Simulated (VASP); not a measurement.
# Ba2Br (P4/mmm) in VASP: further runs

Runs on Ba2Br. Level: PBE. Tasks: relaxation of cell and atoms, single point.

All numbers are computed with VASP 6.6.1; they aren't measurements. Logs are shortened: lines on timing, memory, paths and dates and some standing lists are left out, and cuts for length are marked.

**1. The cell of the first run**

It takes space group P4/mmm (No. 123, tetragonal). Conventional cell: a = 4.723 Å, b = 4.723 Å, c = 6.490 Å, α = 90.00°, β = 90.00°, γ = 90.00°. Within 4.4 Å of Ba (site symmetry 4/mmm) lie 4 Br at 3.34 Å. Within 4.3 Å of Ba (site symmetry 4/mmm) lie 2 Br at 3.24 Å. Within 4.3 Å of Br (site symmetry 4/mmm) lie 6 Ba at 3.24 to 3.34 Å.

**2. Relaxation of cell and atoms, PBE**

The input, INCAR:

```
SYSTEM = Ba2Br
PREC     = Accurate       ! precision mode
ENCUT    = 600            ! plane-wave cutoff, eV
EDIFF    = 1E-7           ! SCF threshold, eV
ISMEAR   = 0              ! smearing method
SIGMA    = 0.1            ! smearing width, eV
LREAL    = .FALSE.        ! projectors in reciprocal space
LASPH    = .TRUE.         ! aspherical terms in the spheres
NELM     = 80             ! most SCF steps
ALGO     = Normal         ! electronic algorithm
ISIF     = 3              ! what is computed and relaxed
LWAVE    = .FALSE.        ! write WAVECAR
LCHARG   = .FALSE.        ! write CHGCAR
GGA      = PE             ! functional
IBRION   = 2              ! ionic algorithm
NSW      = 90             ! ionic steps
EDIFFG   = -0.04          ! ionic threshold
```

The input, KPOINTS:

```
Automatic mesh
0
G
  4 4 4
  0 0 0
```

The input, POSCAR:

```
Ba2Br
1.0
    4.7230179023      0.0000000000      0.0000000000
    0.0000000000      4.7230179023      0.0000000000
    0.0000000000      0.0000000000      6.4899430173
Ba Br
2 1
Direct
    0.0000000000      0.0000000000      0.0000000000
    0.5000000000      0.5000000000      0.5000000000
    0.5000000000      0.5000000000      0.0000000000
```

Potentials or basis: VASP PAW PBE potentials, release 64 (Ba_sv, Br).

Started as:

```sh
$ cat potpaw_PBE.64/Ba_sv/POTCAR potpaw_PBE.64/Br/POTCAR > POTCAR
$ mpirun -np 1 vasp_std > vasp.out
```

OUTCAR:

```text
SYSTEM = Ba2Br
   PREC = Accurate
   ENCUT = 600
   EDIFF = 1E-7
   ISMEAR = 0
   LREAL = .FALSE.
   LASPH = .TRUE.
   NELM = 80
   ISIF = 3
   GGA = PE
   IBRION = 2
   NSW = 90
   EDIFFG = -0.04

 ion  position               nearest neighbor table
   1  0.000  0.000  0.000-   3 3.34   3 3.34   3 3.34   3 3.34   2 4.66   2 4.66   2 4.66   2 4.66
                             2 4.66   2 4.66   2 4.66   2 4.66
   2  0.500  0.500  0.500-   3 3.24   3 3.24   1 4.66   1 4.66   1 4.66   1 4.66   1 4.66   1 4.66
                             1 4.66   1 4.66
   3  0.500  0.500  0.000-   2 3.24   2 3.24   1 3.34   1 3.34   1 3.34   1 3.34

  LATTYP: Found a simple tetragonal cell.
 ALAT       =     4.7230179023
 C/A-ratio  =     1.3741093410

  Lattice vectors:

 A1 = (   4.7230179023,   0.0000000000,   0.0000000000)
 A2 = (   0.0000000000,   4.7230179023,   0.0000000000)
 A3 = (   0.0000000000,   0.0000000000,   6.4899430173)

Analysis of symmetry for initial positions (statically):
=====================================================================
 Subroutine PRICEL returns:
 Original cell was already a primitive cell.

 Routine SETGRP: Setting up the symmetry group for a
 simple tetragonal supercell.

 Subroutine GETGRP returns: Found 16 space group operations
 (whereof 16 operations were pure point group operations)
 out of a pool of 16 trial point group operations.

The static configuration has the point symmetry D_4h.

Analysis of symmetry for dynamics (positions and initial velocities):
=====================================================================
 Subroutine PRICEL returns:
 Original cell was already a primitive cell.

 Routine SETGRP: Setting up the symmetry group for a
 simple tetragonal supercell.

 Subroutine GETGRP returns: Found 16 space group operations
 (whereof 16 operations were pure point group operations)
 out of a pool of 16 trial point group operations.

The dynamic configuration has the point symmetry D_4h.

 Subroutine INISYM returns: Found 16 space group operations
 (whereof 16 operations are pure point group operations),
 and found     1 'primitive' translations

----------------------------------------------------------------------------------------

                                     Primitive cell

  volume of cell :     144.7705

  direct lattice vectors                    reciprocal lattice vectors
     4.723017902  0.000000000  0.000000000     0.211729030  0.000000000  0.000000000
     0.000000000  4.723017902  0.000000000     0.000000000  0.211729030  0.000000000
     0.000000000  0.000000000  6.489943017     0.000000000  0.000000000  0.154084558

  length of vectors
     4.723017902  4.723017902  6.489943017     0.211729030  0.211729030  0.154084558

  position of ions in fractional coordinates (direct lattice)
     0.000000000  0.000000000  0.000000000
     0.500000000  0.500000000  0.500000000
     0.500000000  0.500000000  0.000000000

  ion indices of the primitive-cell ions
   primitive index   ion index
                 1           1
                 2           2
                 3           3

----------------------------------------------------------------------------------------

 KPOINTS: Automatic mesh

Automatic generation of k-mesh.
 Grid dimensions read from file:
 generate k-points for:    4    4    4

 Generating k-lattice:

  Cartesian coordinates                     Fractional coordinates (reciprocal lattice)
     0.052932258  0.000000000  0.000000000     0.250000000  0.000000000  0.000000000
     0.000000000  0.052932258  0.000000000     0.000000000  0.250000000  0.000000000
     0.000000000  0.000000000  0.038521139     0.000000000  0.000000000  0.250000000

  Length of vectors
     0.052932258  0.052932258  0.038521139

  Shift w.r.t. Gamma in fractional coordinates (k-lattice)
     0.000000000  0.000000000  0.000000000

 Subroutine IBZKPT returns following result:
 ===========================================

 Found     18 irreducible k-points:

 Following reciprocal coordinates:
            Coordinates               Weight
  0.000000  0.000000  0.000000      1.000000
  0.250000  0.000000  0.000000      4.000000
  0.500000  0.000000  0.000000      2.000000
  0.250000  0.250000  0.000000      4.000000
  0.500000  0.250000  0.000000      4.000000
  0.500000  0.500000  0.000000      1.000000
[... 10 lines left out ...]
  0.500000  0.250000  0.500000      4.000000
  0.500000  0.500000  0.500000      1.000000
   k-points           NKPTS =     18   k-points in BZ     NKDIM =     18   number of bands    NBANDS=     17
   number of dos      NEDOS =    301   number of ions     NIONS =      3
   total plane-waves  NPLWV =  86400
   dimension x,y,z NGX =    40 NGY =   40 NGZ =   54
   dimension x,y,z NGXF=    80 NGYF=   80 NGZF=  108
   ions per type =               2   1
   NGX,Y,Z   is equivalent  to a cutoff of  14.08, 14.08, 13.83 a.u.
   NGXF,Y,Z  is equivalent  to a cutoff of  28.16, 28.16, 27.67 a.u.
 SYSTEM =  Ba2Br
   PREC   = accura    normal or accurate (medium, high low for compatibility)
   ISTART =      0    job   : 0-new  1-cont  2-samecut
   ICHARG =      2    charge: 1-file 2-atom 10-const
   ISPIN  =      1    spin polarized calculation?
   LNONCOLLINEAR =      F non collinear calculations
   LSORBIT =      F    spin-orbit coupling
   LASPH  =      T    aspherical Exc in radial PAW
   ENCUT  =  600.0 eV  44.10 Ry    6.64 a.u.   9.43  9.43 12.96*2*pi/ulx,y,z
   NELM   =     80;   NELMIN=  2; NELMDL= -5     # of ELM steps
   EDIFF  = 0.1E-06   stopping-criterion for ELM
   LREAL  =      F    real-space projection
   EDIFFG = -.4E-01   stopping-criterion for IOM
   NSW    =     90    number of steps for IOM
   IBRION =      2    ionic relax: 0-MD 1-quasi-New 2-CG
   NFREE  =      1    steps in history (QN), initial steepest desc. (CG)
   ISIF   =      3    stress and relaxation
   ISYM   =      2    0-nonsym 1-usesym 2-fastsym
   POTIM  = 0.5000    time-step for ionic-motion
   TEBEG  =    0.0;   TEEND  =   0.0 temperature during run
   PSTRESS=    0.0 pullay stress
   NELECT =      27.0000    total number of electrons
   NUPDOWN=      -1.0000    fix difference up-down
   EMIN   =  10.00;   EMAX   =-10.00  energy-range for DOS
   EFERMI =   0.00;   METHOD = LEGACY
   ISMEAR =     0;   SIGMA  =   0.10  broadening in eV -4-tet -1-fermi 0-gaus
   EFERMI_NEDOS =   21; number of points for ismear=-14 and -15
   IALGO  =     38    algorithm
   IMIX   =      4    mixing-type and parameters
     AMIX     =   0.40;   BMIX     =  1.00
     AMIX_MAG =   1.60;   BMIX_MAG =  1.00
  volume/ion in A,a.u.               =      48.26       325.65
  Fermi-wavevector in a.u.,A,eV,Ry     =   0.935340  1.767536 11.903199  0.874860
  Thomas-Fermi vector in A             =   2.062237
   LORBIT       =      0    0 simple, 1 ext, 2 COOP (PROOUT), +10 PAW based schemes
   GGA     = PE    functional components
   LHFCALC =     F    Hartree Fock is set to
   AEXX    =    0.0000 exact exchange contribution
   IVDW    =     0    specifies the selected vdW correction
   LEPSILON=     F    determine dielectric tensor
   LRPA    =     F    only Hartree local field effects (RPA)
 conjugate gradient relaxation of ions
 non-spin polarized calculation
 Gauss-broadening in eV      SIGMA  =   0.10
  energy-cutoff  :      600.00
  volume of cell :      144.77
 maximum number of plane-waves:      4866
 NGX is ok and might be reduce to    40

--------------------------------------- Ionic step        1  -------------------------------------------

 number of electron      26.9999998 magnetization

 Free energy of the ion-electron system (eV)
  ---------------------------------------------------
  ext. energy  EPLUGINS =         0.00000000
  ---------------------------------------------------
  free energy    TOTEN  =        -8.36921052 eV

  energy without entropy =       -8.33317987  energy(sigma->0) =       -8.35119520

------------------------ aborting loop because EDIFF is reached ----------------------------------------

  FORCE on cell =-STRESS in cart. coord.  units (eV):
  Direction    XX          YY          ZZ          XY          YZ          ZX
  --------------------------------------------------------------------------------------
  -------------------------------------------------------------------------------------
  Total        0.4046812      0.4046812      0.6053037      0.0000000     -0.0000000      0.0000000
  in kB        4.4786128      4.4786128      6.6989049      0.0000000     -0.0000000      0.0000000
  external PRESSURE =       5.2187102 kB  Pullay stress =       0.0000000 kB

 VOLUME and BASIS-vectors are now :
 -----------------------------------------------------------------------------
  energy-cutoff  :      600.00
  volume of cell :      144.77
      direct lattice vectors                 reciprocal lattice vectors
     4.723017902  0.000000000  0.000000000     0.211729030  0.000000000  0.000000000
     0.000000000  4.723017902  0.000000000     0.000000000  0.211729030  0.000000000
     0.000000000  0.000000000  6.489943017     0.000000000  0.000000000  0.154084558
[... 38 lines left out ...]
 POSITION                                       TOTAL-FORCE (eV/Angst)
 -----------------------------------------------------------------------------------
      0.00000      0.00000      0.00000         0.000000     -0.000000      0.000000
      2.37688      2.37688      3.27656         0.000000     -0.000000      0.000000
      2.37688      2.37688      0.00000         0.000000      0.000000      0.000000
 -----------------------------------------------------------------------------------
    total drift:                                0.000000     -0.000000     -0.000000

  FREE ENERGIE OF THE ION-ELECTRON SYSTEM (eV)
  ---------------------------------------------------
  free  energy   TOTEN  =        -8.3762693249 eV

  energy  without entropy=       -8.3407169267  energy(sigma->0) =       -8.35849313

--------------------------------------- Ionic step        3  -------------------------------------------

 number of electron      27.0000000 magnetization

 Free energy of the ion-electron system (eV)
  ---------------------------------------------------
  ext. energy  EPLUGINS =         0.00000000
  ---------------------------------------------------
  free energy    TOTEN  =        -8.37687934 eV

  energy without entropy =       -8.34157672  energy(sigma->0) =       -8.35922803

 E-fermi :   2.6063     XC(G=0):  -7.6692

 val. band max:        2.5743742949   @ k =   0.5000   0.2500   0.2500
 cond. band min:       2.6109171226   @ k =   0.5000   0.2500   0.2500
 fundamental gap:      0.0365428277
 Fermi energy:         2.6062911459

 k-point     1 :       0.0000    0.0000    0.0000
  band No.  band energies     occupation
      1     -26.7498      2.00000
      2     -26.4913      2.00000
      3     -14.8637      2.00000
      4     -12.0133      2.00000
      5     -11.9943      2.00000
      6     -11.9943      2.00000
[... 9 lines left out ...]
     16       3.6050      0.00000
     17       3.6050      0.00000
[... 360 lines left out ...]
 POSITION                                       TOTAL-FORCE (eV/Angst)
 -----------------------------------------------------------------------------------
      0.00000      0.00000      0.00000         0.000000     -0.000000      0.000000
      2.38320      2.38320      3.28956         0.000000     -0.000000      0.000000
      2.38320      2.38320      0.00000         0.000000      0.000000      0.000000
 -----------------------------------------------------------------------------------
    total drift:                                0.000000     -0.000000     -0.000000

  FREE ENERGIE OF THE ION-ELECTRON SYSTEM (eV)
  ---------------------------------------------------
  free  energy   TOTEN  =        -8.3768793448 eV

  energy  without entropy=       -8.3415767182  energy(sigma->0) =       -8.35922803

 reached required accuracy - stopping structural energy minimisation
```

Wall time 60 s (1 thread of Intel Xeon 6975P-C (Granite Rapids), shared host); peak memory 0.32 GiB.

Results:

```yaml
Free_energy: -8.3769 eV
Relaxed_volume: 49.82 Å³/atom
Relaxed_cell: a = 4.766 Å, b = 4.766 Å, c = 6.579 Å, α = 90.00°, β = 90.00°, γ = 90.00°
Space_group_after_relaxing_to_0.1_Å: P4/mmm (No. 123)
Energy_gained_by_relaxing: 2.6 meV/atom
Ionic_steps: 3
Pressure_after_relaxing: 0.0 GPa
Band_gap_on_the_k_mesh: zero (an odd number of electrons rules out a gap without spin polarisation)
```

Step by step:
```csv
step,energy change (eV),largest force (eV/Å),pressure (GPa),volume (Å³)
1,0.0000,0.0000,0.52,144.77
2,-0.0071,0.0000,0.14,148.09
3,-0.0077,0.0000,-0.01,149.47
```

Final structure:
```xyz
3
Lattice="4.7664 0.0000 0.0000 0.0000 4.7664 0.0000 0.0000 0.0000 6.5791" Properties=species:S:1:pos:R:3 pbc="T T T"
Ba    0.0000    0.0000    0.0000
Ba    2.3832    2.3832    3.2896
Br    2.3832    2.3832    0.0000
```

Levels at points of the mesh, in eV from the Fermi level:
```tsv
k point	band 9	band 10	band 11	band 12	band 13	band 14	band 15	band 16	band 17
(0.00, 0.00, 0.00)	-14.16	-5.34	-5.31	-5.31	-2.11	-0.74	0.87	1.00	1.00
(0.50, 0.00, 0.00)	-14.16	-6.21	-5.83	-5.38	-0.25	-0.13	0.22	1.30	2.07
(0.50, 0.50, 0.00)	-14.26	-5.49	-5.49	-5.26	-0.60	-0.58	-0.58	1.73	2.32
(0.00, 0.00, 0.50)	-14.17	-6.06	-5.36	-5.36	-1.22	-0.44	-0.26	0.64	1.69
(0.50, 0.00, 0.50)	-14.16	-6.27	-6.09	-5.87	-0.39	0.30	0.55	1.33	2.08
(0.50, 0.50, 0.50)	-14.22	-5.95	-5.55	-5.55	0.05	0.05	0.11	1.42	1.42
```

Caveat: spin-orbit coupling is left out, which moves the levels of the heavy elements.

**3. Single point, PBE**

This run uses another cell than the first one, of 48.42 Å³/atom.

The input, INCAR:

```
SYSTEM = Ba2Br
ALGO = Normal
EDIFF = 1E-7
ENCUT = 520
GGA = PE
ISIF = 2
ISMEAR = 0
LASPH = .TRUE.
LCHARG = .TRUE.
LELF = .TRUE.
LREAL = .FALSE.
LVHAR = .TRUE.
LWAVE = .FALSE.
NBANDS = 20
NELM = 100
PREC = Accurate
SIGMA = 0.1
```

The input, KPOINTS:

```
k-points
0
G
  10 10 8
  0 0 0
```

The input, POSCAR:

```
Ba2Br
1.0
    4.7135587721      0.0000000000      0.0000000000
    0.0000000000      4.7135587721      0.0000000000
    0.0000000000      0.0000000000      6.5377751693
Ba Br
2 1
Direct
    0.0000000000      0.0000000000      0.0000000000
    0.5000000000      0.5000000000      0.5000000000
    0.5000000000      0.5000000000      0.0000000000
```

Potentials or basis: VASP PAW PBE potentials, release 64 (Ba_sv, Br).

Started as:

```sh
$ cat potpaw_PBE.64/Ba_sv/POTCAR potpaw_PBE.64/Br/POTCAR > POTCAR
$ mpirun -np 1 vasp_std > vasp.out
```

It took 1.7 min on 1 thread of Intel Xeon 6975P-C (Granite Rapids), shared host; peak memory 0.45 GiB.

The run converged. Its results:

* Free energy: -8.4135 eV
* Pressure: 0.2 GPa
* Band gap on the k mesh: zero (an odd number of electrons rules out a gap without spin polarisation)

Levels at points of the mesh, in eV from the Fermi level:
| k point | band 10 | band 11 | band 12 | band 13 | band 14 | band 15 | band 16 | band 17 |
| --- | --- | --- | --- | --- | --- | --- | --- | --- |
| (0.00, 0.00, 0.00) | -5.32 | -5.28 | -5.28 | -2.13 | -0.76 | 0.97 | 1.02 | 1.02 |
| (0.50, 0.00, 0.00) | -6.23 | -5.84 | -5.37 | -0.24 | -0.12 | 0.21 | 1.36 | 2.11 |
| (0.50, 0.50, 0.00) | -5.44 | -5.44 | -5.24 | -0.65 | -0.61 | -0.61 | 1.88 | 2.41 |
| (0.00, 0.00, 0.50) | -6.08 | -5.32 | -5.32 | -1.25 | -0.45 | -0.17 | 0.60 | 1.73 |
| (0.50, 0.00, 0.50) | -6.30 | -6.12 | -5.89 | -0.40 | 0.30 | 0.58 | 1.36 | 2.20 |
| (0.50, 0.50, 0.50) | -5.97 | -5.50 | -5.50 | 0.06 | 0.06 | 0.07 | 1.44 | 1.44 |

Caveat: spin-orbit coupling is left out, which moves the levels of the heavy elements.

The gap in the log of VASP goes by the Fermi energy; the results here count the filled bands.